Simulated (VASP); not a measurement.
# Pd2PtS3 (P6/mmm) in VASP: a series of runs, part 2 of 2

VASP 6.6.1. Earlier steps stand in the parts before.

## Step 3: Single point, PBE

This run uses another cell than the first one, of 23.67 Å³/atom.

INCAR

```
SYSTEM = Pd2PtS3
PREC = Accurate
ENCUT = 520
EDIFF = 1E-6
ISMEAR = 0
SIGMA = 0.1
LREAL = .False.
LASPH = .True.
NELM = 100
ALGO = Normal
ISIF = 2
LWAVE = .False.
LCHARG = .False.
GGA = PE
NBANDS = 33
```

KPOINTS

```
Automatic mesh
0
Gamma
  6 6 2
  0 0 0
```

POSCAR

```
Pd2PtS3
1.0
    4.5214365700      0.0000000000      0.0000000000
   -2.2607182800      3.9156789300      0.0000000000
    0.0000000000      0.0000000000      8.0227594500
Pd Pt S
2 1 3
Direct
    0.3333333300      0.6666666700      0.5000000000
    0.6666666700      0.3333333300      0.5000000000
    0.0000000000      0.0000000000      0.5000000000
    0.3333333300      0.6666666700      0.0000000000
    0.6666666700      0.3333333300      0.0000000000
    0.0000000000      0.0000000000      0.0000000000
```

Potentials or basis: VASP PAW PBE potentials, release 64 (Pd, Pt, S).

Launch:

```
> cat potpaw_PBE.64/Pd/POTCAR potpaw_PBE.64/Pt/POTCAR potpaw_PBE.64/S/POTCAR > POTCAR
> mpirun -np 1 vasp_std > vasp.out
```

OUTCAR:

```text
SYSTEM = Pd2PtS3
   PREC = Accurate
   ENCUT = 520
   EDIFF = 1E-6
   ISMEAR = 0
   LREAL = .False.
   LASPH = .True.
   NELM = 100
   ISIF = 2
   GGA = PE

 ion  position               nearest neighbor table
   1  0.333  0.667  0.500-   3 2.61   2 2.61   2 2.61   3 2.61   3 2.61   2 2.61
   2  0.667  0.333  0.500-   3 2.61   1 2.61   1 2.61   3 2.61   3 2.61   1 2.61
   3  0.000  0.000  0.500-   1 2.61   2 2.61   1 2.61   2 2.61   2 2.61   1 2.61
   4  0.333  0.667  0.000-   6 2.61   5 2.61   5 2.61   6 2.61   6 2.61   5 2.61
   5  0.667  0.333  0.000-   6 2.61   4 2.61   4 2.61   6 2.61   6 2.61   4 2.61
   6  0.000  0.000  0.000-   4 2.61   5 2.61   4 2.61   5 2.61   5 2.61   4 2.61

  LATTYP: Found a hexagonal cell.
 ALAT       =     4.5214365700
 C/A-ratio  =     1.7743828374

  Lattice vectors:

 A1 = (   4.5214365700,   0.0000000000,   0.0000000000)
 A2 = (  -2.2607182800,   3.9156789300,   0.0000000000)
 A3 = (   0.0000000000,   0.0000000000,   8.0227594500)

Analysis of symmetry for initial positions (statically):
=====================================================================
 Subroutine PRICEL returns:
 Original cell was already a primitive cell.

 Routine SETGRP: Setting up the symmetry group for a
 hexagonal supercell.

 Subroutine GETGRP returns: Found 24 space group operations
 (whereof 24 operations were pure point group operations)
 out of a pool of 24 trial point group operations.

The static configuration has the point symmetry D_6h.

Analysis of symmetry for dynamics (positions and initial velocities):
=====================================================================
 Subroutine PRICEL returns:
 Original cell was already a primitive cell.

 Routine SETGRP: Setting up the symmetry group for a
 hexagonal supercell.

 Subroutine GETGRP returns: Found 24 space group operations
 (whereof 24 operations were pure point group operations)
 out of a pool of 24 trial point group operations.

The dynamic configuration has the point symmetry D_6h.

 Subroutine INISYM returns: Found 24 space group operations
 (whereof 24 operations are pure point group operations),
 and found     1 'primitive' translations

----------------------------------------------------------------------------------------

                                     Primitive cell

  volume of cell :     142.0389

  direct lattice vectors                    reciprocal lattice vectors
     4.521436570  0.000000000  0.000000000     0.221168645  0.127691777  0.000000000
    -2.260718280  3.915678930  0.000000000     0.000000000  0.255383554  0.000000000
     0.000000000  0.000000000  8.022759450     0.000000000  0.000000000  0.124645392

  length of vectors
     4.521436570  4.521436566  8.022759450     0.255383553  0.255383554  0.124645392

  position of ions in fractional coordinates (direct lattice)
     0.333333330  0.666666670  0.500000000
     0.666666670  0.333333330  0.500000000
     0.000000000  0.000000000  0.500000000
     0.333333330  0.666666670  0.000000000
     0.666666670  0.333333330  0.000000000
     0.000000000  0.000000000  0.000000000

  ion indices of the primitive-cell ions
   primitive index   ion index
                 1           1
                 2           2
                 3           3
                 4           4
                 5           5
                 6           6

[... 38 lines left out ...]
  0.500000 -0.000000  0.500000      3.000000
  0.166667  0.166667  0.500000      6.000000
  0.333333  0.166667  0.500000     12.000000
  0.333333  0.333333  0.500000      2.000000
   k-points           NKPTS =     14   k-points in BZ     NKDIM =     14   number of bands    NBANDS=     33
   number of dos      NEDOS =    301   number of ions     NIONS =      6
   total plane-waves  NPLWV =  77760
   dimension x,y,z NGX =    36 NGY =   36 NGZ =   60
   dimension x,y,z NGXF=    72 NGYF=   72 NGZF=  120
   ions per type =               2   1   3
   NGX,Y,Z   is equivalent  to a cutoff of  13.24, 13.24, 12.43 a.u.
   NGXF,Y,Z  is equivalent  to a cutoff of  26.47, 26.47, 24.87 a.u.
 SYSTEM =  Pd2PtS3
   PREC   = accura    normal or accurate (medium, high low for compatibility)
   ISTART =      0    job   : 0-new  1-cont  2-samecut
   ICHARG =      2    charge: 1-file 2-atom 10-const
   ISPIN  =      1    spin polarized calculation?
   LNONCOLLINEAR =      F non collinear calculations
   LSORBIT =      F    spin-orbit coupling
   LASPH  =      T    aspherical Exc in radial PAW
   ENCUT  =  520.0 eV  38.22 Ry    6.18 a.u.   8.41  8.41 14.92*2*pi/ulx,y,z
   NELM   =    100;   NELMIN=  2; NELMDL= -5     # of ELM steps
   EDIFF  = 0.1E-05   stopping-criterion for ELM
   LREAL  =      F    real-space projection
   EDIFFG = 0.1E-04   stopping-criterion for IOM
   NSW    =      0    number of steps for IOM
   IBRION =     -1    ionic relax: 0-MD 1-quasi-New 2-CG
   NFREE  =      0    steps in history (QN), initial steepest desc. (CG)
   ISIF   =      2    stress and relaxation
   ISYM   =      2    0-nonsym 1-usesym 2-fastsym
   POTIM  = 0.5000    time-step for ionic-motion
   TEBEG  =    0.0;   TEEND  =   0.0 temperature during run
   PSTRESS=    0.0 pullay stress
   NELECT =      48.0000    total number of electrons
   NUPDOWN=      -1.0000    fix difference up-down
   EMIN   =  10.00;   EMAX   =-10.00  energy-range for DOS
   EFERMI =   0.00;   METHOD = LEGACY
   ISMEAR =     0;   SIGMA  =   0.10  broadening in eV -4-tet -1-fermi 0-gaus
   EFERMI_NEDOS =   21; number of points for ismear=-14 and -15
   IALGO  =     38    algorithm
   IMIX   =      4    mixing-type and parameters
     AMIX     =   0.40;   BMIX     =  1.00
     AMIX_MAG =   1.60;   BMIX_MAG =  1.00
  volume/ion in A,a.u.               =      23.67       159.75
  Fermi-wavevector in a.u.,A,eV,Ry     =   1.140301  2.154856 17.691468  1.300286
  Thomas-Fermi vector in A             =   2.277003
   LORBIT       =      0    0 simple, 1 ext, 2 COOP (PROOUT), +10 PAW based schemes
   GGA     = PE    functional components
   LHFCALC =     F    Hartree Fock is set to
   AEXX    =    0.0000 exact exchange contribution
   IVDW    =     0    specifies the selected vdW correction
   LEPSILON=     F    determine dielectric tensor
   LRPA    =     F    only Hartree local field effects (RPA)
 non-spin polarized calculation
 Gauss-broadening in eV      SIGMA  =   0.10
  energy-cutoff  :      520.00
  volume of cell :      142.04
 maximum number of plane-waves:      3852
 NGX is ok and might be reduce to    36

 number of electron      47.9999996 magnetization

 Free energy of the ion-electron system (eV)
  ---------------------------------------------------
  ext. energy  EPLUGINS =         0.00000000
  ---------------------------------------------------
  free energy    TOTEN  =       -23.03337551 eV

  energy without entropy =      -22.98272165  energy(sigma->0) =      -23.00804858

 E-fermi :   3.3109     XC(G=0):  -9.4302

 val. band max:        3.2733619550   @ k =   0.3333  -0.0000   0.0000
 cond. band min:       3.3109828398   @ k =   0.1667   0.1667   0.5000
 fundamental gap:      0.0376208848
 Fermi energy:         3.3108540354

 k-point     1 :       0.0000    0.0000    0.0000
  band No.  band energies     occupation
      1     -12.2759      2.00000
      2      -6.6608      2.00000
      3      -6.6573      2.00000
      4      -2.7418      2.00000
      5      -1.3038      2.00000
      6      -1.3038      2.00000
[... 493 lines left out ...]
     32       9.5641      0.00000
     33       9.5641      0.00000

------------------------ aborting loop because EDIFF is reached ----------------------------------------

  FORCE on cell =-STRESS in cart. coord.  units (eV):
  Direction    XX          YY          ZZ          XY          YZ          ZX
  --------------------------------------------------------------------------------------
  -------------------------------------------------------------------------------------
  Total       -1.9226608     -1.9226608     -1.2570003     -0.0000000     -0.0000000     -0.0000000
  in kB      -21.6873240    -21.6873240    -14.1787734     -0.0000000     -0.0000000     -0.0000000
  external PRESSURE =     -19.1844738 kB  Pullay stress =       0.0000000 kB

 VOLUME and BASIS-vectors are now :
 -----------------------------------------------------------------------------
  energy-cutoff  :      520.00
  volume of cell :      142.04
      direct lattice vectors                 reciprocal lattice vectors
     4.521436570  0.000000000  0.000000000     0.221168645  0.127691777  0.000000000
    -2.260718280  3.915678930  0.000000000     0.000000000  0.255383554  0.000000000
     0.000000000  0.000000000  8.022759450     0.000000000  0.000000000  0.124645392

 POSITION                                       TOTAL-FORCE (eV/Angst)
 -----------------------------------------------------------------------------------
     -0.00000      2.61045      4.01138         0.000000      0.000000      0.000000
      2.26072      1.30523      4.01138        -0.000000      0.000000      0.000000
      0.00000      0.00000      4.01138        -0.000000      0.000000      0.000000
     -0.00000      2.61045      0.00000        -0.000000     -0.000000     -0.000000
      2.26072      1.30523      0.00000         0.000000     -0.000000      0.000000
      0.00000      0.00000      0.00000        -0.000000      0.000000      0.000000
 -----------------------------------------------------------------------------------
    total drift:                                0.000000      0.000000      0.000000

  FREE ENERGIE OF THE ION-ELECTRON SYSTEM (eV)
  ---------------------------------------------------
  free  energy   TOTEN  =       -23.0333755080 eV

  energy  without entropy=      -22.9827216515  energy(sigma->0) =      -23.00804858
```

stdout:

```text
POSCAR found type information on POSCAR PdPtS
 POSCAR found :  3 types and       6 ions
 scaLAPACK will be used
 LDA part: xc-table for (Slater+PW92), standard interpolation
 POSCAR, INCAR and KPOINTS ok, starting setup
 FFT: planning ... GRIDC
 FFT: planning ... GRID_SOFT
 FFT: planning ... GRID
 WAVECAR not read
 entering main loop
```

Run time: 70 s. Hardware: 1 thread of AMD EPYC 7R13 (Zen 3), shared host; peak memory 0.26 GiB.

Results:

```yaml
Free_energy: -23.0334 eV
Pressure: -1.9 GPa
Band_gap_on_the_k_mesh: zero (bands 24 and 25 overlap by 0.82 eV)
```

Caveat: the k points lie up to 0.39 Å⁻¹ apart, too coarse for converged energies and pressures of a metal; spin-orbit coupling is left out, which moves the levels of the heavy elements.

## Step 4: Single point, PBE

This run uses another cell than the first one, of 16.15 Å³/atom.

INCAR

```
ALGO     = Normal         # electronic algorithm
EDIFF    = 1E-7           # SCF threshold, eV
ENCUT    = 520            # plane-wave cutoff, eV
GGA      = PE             # functional
ISIF     = 2              # what is computed and relaxed
ISMEAR   = 0              # smearing method
LASPH    = T              # aspherical terms in the spheres
LCHARG   = F              # write CHGCAR
LREAL    = F              # projectors in reciprocal space
LWAVE    = F              # write WAVECAR
NBANDS   = 33             # bands
NELM     = 80             # most SCF steps
PREC     = Accurate       # precision mode
SIGMA    = 0.1            # smearing width, eV
```

KPOINTS

```
k-points
0
Gamma
  6 6 4
```

POSCAR

```
Pd2PtS3
1.0
    4.8952009919      0.0000000000      0.0000000000
   -2.4476004960      4.2393684156      0.0000000000
    0.0000000000      0.0000000000      4.6679587309
Pd Pt S
2 1 3
Direct
    0.3333333333      0.6666666667      0.5000000000
    0.6666666667      0.3333333333      0.5000000000
    0.0000000000      0.0000000000      0.5000000000
    0.3333333333      0.6666666667      0.0000000000
    0.6666666667      0.3333333333      0.0000000000
    0.0000000000      0.0000000000      0.0000000000
```

Launch:

```
> cat potpaw_PBE.64/Pd/POTCAR potpaw_PBE.64/Pt/POTCAR potpaw_PBE.64/S/POTCAR > POTCAR
> mpirun -np 1 vasp_std > vasp.out
```

It took 55 s on 1 thread of AMD EPYC 7R13 (Zen 3), shared host; peak memory 0.21 GiB.

Results (log left out):

| Property | Result |
| --- | --- |
| Free energy | -27.6798 eV |
| Pressure | -0.2 GPa |
| Band gap on the k mesh | zero (bands 24 and 25 overlap by 3.06 eV) |

Stress tensor (GPa, compression positive):
```
-0.18  0.00  0.00
 0.00 -0.18  0.00
 0.00  0.00 -0.10
```

Levels at points of the mesh, in eV from the Fermi level:
| k point | band 20 | band 21 | band 22 | band 23 | band 24 | band 25 | band 26 | band 27 |
| --- | --- | --- | --- | --- | --- | --- | --- | --- |
| (0.00, 0.00, 0.00) | -2.36 | -2.36 | -1.77 | -1.77 | -1.73 | -1.48 | -1.22 | 2.07 |
| (0.50, 0.00, 0.00) | -2.14 | -1.46 | -1.28 | -0.93 | -0.35 | -0.34 | -0.16 | -0.03 |
| (0.00, 0.00, 0.50) | -1.67 | -1.67 | -1.43 | -1.43 | 1.58 | 1.85 | 2.76 | 2.76 |
| (0.50, 0.00, 0.50) | -1.05 | -0.86 | -0.84 | -0.27 | 0.65 | 0.85 | 0.96 | 1.07 |

Caveat: spin-orbit coupling is left out, which moves the levels of the heavy elements.

## Step 5: Relaxation of cell and atoms, PBE

This run uses another cell than the first one, of 23.67 Å³/atom.

INCAR

```
PREC = Accurate ; ENCUT = 600
EDIFF = 1E-6 ; ISMEAR = 0
SIGMA = 0.1 ; LREAL = F
LASPH = T ; NELM = 60
ALGO = Normal ; ISIF = 3
LWAVE = F ; LCHARG = F
GGA = PE ; IBRION = 2
NSW = 90 ; EDIFFG = -0.04
```

KPOINTS

```
Automatic mesh
0
Gamma
  6 6 2
```

POSCAR

```
Pd2PtS3
1.0
    4.5214365700      0.0000000000      0.0000000000
   -2.2607182800      3.9156789300      0.0000000000
    0.0000000000      0.0000000000      8.0227594500
Pd Pt S
2 1 3
Direct
    0.3333333300      0.6666666700      0.5000000000
    0.6666666700      0.3333333300      0.5000000000
    0.0000000000      0.0000000000      0.5000000000
    0.3333333300      0.6666666700      0.0000000000
    0.6666666700      0.3333333300      0.0000000000
    0.0000000000      0.0000000000      0.0000000000
```

Launch:

```
> cat potpaw_PBE.64/Pd/POTCAR potpaw_PBE.64/Pt/POTCAR potpaw_PBE.64/S/POTCAR > POTCAR
> mpirun -np 1 vasp_std > vasp.out
```

It took 12 min on 1 thread of AMD EPYC 7R13 (Zen 3), shared host; peak memory 0.31 GiB.

It converged, with:

```
Free energy                           : -27.7253 eV
Relaxed volume                        : 15.79 Å³/atom
Relaxed cell                          : a = 4.735 Å, b = 4.735 Å, c = 4.879 Å, α = 90.00°, β = 90.00°, γ = 120.00°
Space group after relaxing (to 0.1 Å) : P6/mmm (No. 191)
Energy gained by relaxing             : 781.9 meV/atom
Ionic steps                           : 19
Pressure after relaxing               : 0.0 GPa
Band gap on the k mesh                : zero (bands 24 and 25 overlap by 2.90 eV)
```

Stress tensor (GPa, compression positive):
```
 0.17  0.00  0.00
 0.00  0.17  0.00
 0.00  0.00 -0.35
```

Step by step:
```
step  energy change (eV)  largest force (eV/Å)  pressure (GPa)  volume (Å³)
   1              0.0000                0.0000           -1.91       142.04
   2             -0.0030                0.0000            1.60       136.32
   3             -0.0191                0.0000           -0.15       139.00
   4             -0.0322                0.0000           -0.19       137.64
   5             -0.0833                0.0000           -0.29       133.52
   6             -0.2698                0.0000           -0.40       125.27
   7             -1.5200                0.0000           -0.41       108.65
   8             -0.5096                0.0000           69.66        74.95
   9             -2.4920                0.0000            0.11       102.13
  10             -4.1579                0.0000           11.38        88.59
  11             -4.1515                0.0000           17.50        85.70
  12             -4.1848                0.0000           13.96        87.25
  13             -4.2949                0.0000           11.76        88.16
  14             -4.5331                0.0000            5.92        90.92
  15             -4.6677                0.0000           -2.69        96.58
  16             -4.6718                0.0000           -1.69        95.81
  17             -4.6719                0.0000           -1.52        95.64
  18             -4.6804                0.0000           -1.13        95.39
  19             -4.6914                0.0000           -0.01        94.74
```

Final structure:
```xyz
6
Lattice="4.7351 0.0000 0.0000 -2.3675 4.1007 0.0000 0.0000 0.0000 4.8794" Properties=species:S:1:pos:R:3 pbc="T T T"
Pd    0.0000    2.7338    2.4397
Pd    2.3675    1.3669    2.4397
Pt    0.0000    0.0000    2.4397
S     0.0000    2.7338    0.0000
S     2.3675    1.3669    0.0000
S     0.0000    0.0000    0.0000
```

Levels at points of the mesh, in eV from the Fermi level:
| k point | band 21 | band 22 | band 23 | band 24 | band 25 | band 26 |
| --- | --- | --- | --- | --- | --- | --- |
| (0.00, 0.00, 0.00) | -1.74 | -1.41 | -1.21 | -0.93 | -0.93 | -0.84 |
| (0.50, 0.00, 0.00) | -1.02 | -0.94 | -0.63 | 0.09 | 0.11 | 0.16 |
| (0.00, 0.00, 0.50) | -1.66 | -1.03 | -1.03 | 1.92 | 2.28 | 3.41 |
| (0.50, 0.00, 0.50) | -0.75 | -0.36 | 0.32 | 0.77 | 0.97 | 1.32 |

Caveat: the k points lie up to 0.64 Å⁻¹ apart in the final cell, too coarse for converged energies and pressures of a metal; the volume moved by over 15 % at a fixed basis, so the end points are rough; spin-orbit coupling is left out, which moves the levels of the heavy elements.

## Step 6: Summary

| task | cell | k mesh | cutoff (eV) | gap on the mesh (eV) | pressure (GPa) |
| --- | --- | --- | --- | --- | --- |
| single point | a = 4.740, b = 4.740, c = 4.872 Å, angles 90.0, 90.0, 120.0°, 6 atoms | 6 × 6 × 2 | 520 | none | -0.1 |
| single point | a = 4.521, b = 4.521, c = 8.023 Å, angles 90.0, 90.0, 120.0°, 6 atoms | 6 × 6 × 2 | 520 | none | -1.9 |
| single point | a = 4.895, b = 4.895, c = 4.668 Å, angles 90.0, 90.0, 120.0°, 6 atoms | 6 × 6 × 4 | 520 | none | -0.2 |
| relaxation of cell and atoms | relaxed from a = 4.521, b = 4.521, c = 8.023 Å, angles 90.0, 90.0, 120.0°, 6 atoms | 6 × 6 × 2 | 600 | none | 0.0 |

Alike in all rows: level PBE; potentials or basis VASP PAW PBE potentials, release 64 (Pd, Pt, S); no spin polarisation; smearing gaussian 0.1 eV.

Caveats: some runs use coarse meshes; spin-orbit coupling is left out, which moves the levels of the heavy elements; the volume moved by over 15 % at a fixed basis, so the end points are rough (at least some runs).

Total energies depend on the potentials used, so only differences within one code and one set of settings carry meaning.

The gap in the log of VASP goes by the Fermi energy; the results here count the filled bands.